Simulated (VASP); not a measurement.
Runs of VASP 6.6.1 on NaCl. The structure is that of space group Fm-3m (No. 225), or close to it. The cells are those of the table. 

| task | cell | k mesh | gap on the mesh (eV) | pressure (GPa) |
| --- | --- | --- | --- | --- |
| single point | a = 3.729 Å, angles 60.0°, 2 atoms | 12 × 12 × 12 | 5.79 | (a) |
| relaxation of cell and atoms | relaxed to 45 GPa from a = 3.437 Å, angles 60.0°, 2 atoms | 12 × 12 × 12 | (b) | 45.0 |
| single point | a = 3.437 Å, angles 60.0°, 2 atoms | 8 × 8 × 8 | 6.92 | 30.4 |
| relaxation of cell and atoms | relaxed to 30 GPa from a = 3.437 Å, angles 60.0°, 2 atoms | 12 × 12 × 12 | (c) | 30.0 |
| relaxation of cell and atoms | relaxed to 60 GPa from a = 3.335 Å, angles 60.0°, 2 atoms | 12 × 12 × 12 | 6.24 | 60.0 |
| relaxation of cell and atoms | relaxed to 18 GPa from a = 3.437 Å, angles 60.0°, 2 atoms | 12 × 12 × 12 | 6.58 | 18.0 |
| single point | a = 3.437 Å, angles 60.0°, 2 atoms | 12 × 12 × 12 | 6.92 | 30.4 |
| relaxation of cell and atoms | relaxed to 60 GPa from a = 3.259 Å, angles 60.0°, 2 atoms | 12 × 12 × 12 | 6.23 | 60.0 |
| relaxation of cell and atoms | relaxed to 1e-06 GPa from a = 3.729 Å, angles 60.0°, 2 atoms | 12 × 12 × 12 | 5.02 | 0.0 |

Alike in all rows: level PBEsol; potentials or basis VASP PAW PBE potentials, release 64 (Na_pv, Cl); no spin polarisation; cutoff (eV) 500; smearing gaussian 0.02 eV.

Q: Fill in the values left out.

A: (a) 7.3; (b) 6.56; (c) 6.93.

Caveats: the PAW data sets were made with another functional, which shifts forces and pressure a little; the cell is relaxed towards a set pressure, so the run minimises the enthalpy, not the energy (at least some runs); the cell stands under pressure (at least some runs).

A k mesh can miss the band edges.

Wall-clock times with 2 atoms in the input: PBEsol single point (3 runs), 13 to 49 s each; PBEsol cell relaxation (6 runs), 40 s to 3.4 min each. They ran on one MPI rank of Intel Xeon (Emerald Rapids) or Intel Xeon 8481C. Launch command: `mpirun -np 1 vasp_std > vasp.out`. The times give a sense of scale, and aren't a controlled comparison. The hosts were shared, so the times are rough.
